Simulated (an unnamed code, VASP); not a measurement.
One calculation of Sb2Pt, two programs

```
Sb Pt
1.0
     6.55323    0.00000    0.00000
     0.00000    6.55323    0.00000
     0.00000    0.00000    6.55323
Sb Pt
8 4
Cartesian
  2.4568 2.4568 2.4568
  0.8198 4.0964 5.7335
  5.7335 0.8198 4.0964
  4.0964 5.7335 0.8198
  4.0964 4.0964 4.0964
  5.7335 2.4568 0.8198
  0.8198 5.7335 2.4568
  2.4568 0.8198 5.7335
  0.0000 0.0000 0.0000
  3.2766 0.0000 3.2766
  3.2766 3.2766 0.0000
  0.0000 3.2766 3.2766
```

Alike in both runs: functional PBE; k mesh 6 × 6 × 6; occupations gaussian, width 0.1 eV; no spin polarisation.

The unnamed code relaxed the structure, and its values are those at the end. VASP's run is a single point on that final structure, the one shown.

|  | VASP | unnamed code |
| --- | --- | --- |
| version | VASP 6.6.1 | unnamed code |
| potentials or method | VASP PAW PBE potentials, release 64 (Sb, Pt) | scalar-relativistic, plane waves, PAW |
| plane-wave cutoff (eV) | 520 | 420 |
| valence electrons in the cell | 80 | 192 |

VASP gave:

| Property | Result |
| --- | --- |
| gap on the k mesh at the Fermi level (eV) | none |
| pressure (GPa) | -0.3 |
| rms of the force components (eV/Å) | 0.011 |

Estimate the unnamed code's values.

gap on the k mesh at the Fermi level (eV): none; pressure (GPa): 0.0; rms of the force components (eV/Å): 0.000.

A gap of «none» marks a metal or a gap that the smearing closes. The functional is the same, so the differences come from potentials, cutoffs and numerics. VASP's potentials hold 80 valence electrons a cell and the unnamed code's 192, so a difference there can come from the potentials and not from the codes.

Neither program's run includes spin-orbit coupling.

Run times:

- unnamed code: 196 s of wall time on 1 thread of an Arm Neoverse V2, started by `dft run input.yaml --threads 1 --pin off --max-ram 2560MiB --backend cpu --events-out ev --progress --plain --runs-dir out`.

Each run was timed once on a host shared with other jobs, which can slow it. The unnamed code's time covers its whole relaxation, of 4 steps. The unnamed code was a development build. These times show the scale of the cost.
